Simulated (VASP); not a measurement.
TiO2, 6 atoms in the cell. The structure is tetragonal, space group P4_2/mnm (No. 136). Conventional cell: a = 4.603 Å, b = 4.603 Å, c = 2.966 Å, α = 90.00°, β = 90.00°, γ = 90.00°. Ti (site symmetry mmm) has 6 O at 1.95 to 1.98 Å within 2.6 Å. O (site symmetry m2m) has 3 Ti at 1.95 to 1.98 Å and 1 O at 2.55 Å within 2.6 Å. 

```yaml
Program: VASP 6.6.1
Task: single point
Functional: PBE
Potentials_or_basis: VASP PAW PBE potentials, release 64 (Ti_sv, O)
Cutoff: 600 eV
k_mesh: 4 × 4 × 6
Occupations: fermi-dirac, width 0.03 eV
Spin: no spin polarisation
Dipole_correction: no
Further_INCAR_settings: ALGO = Normal; EDIFF = 1e-06; NBANDS = 33
```

Potentials or basis: VASP PAW PBE potentials, release 64 (Ti_sv, O).

Command:

```bash
$ cat potpaw_PBE.64/Ti_sv/POTCAR potpaw_PBE.64/O/POTCAR > POTCAR
$ mpirun -np 1 vasp_std > vasp.out
```

Hardware: 1 thread of Intel(R) Xeon(R) Processor (Emerald Rapids), on a shared host.

**Question.** How long does it take, and how much memory?

**Answer.** It took 80 s on 1 thread of Intel(R) Xeon(R) Processor (Emerald Rapids) (shared host), peak memory 0.21 GiB. Counts: scf iterations 16, k points 24.
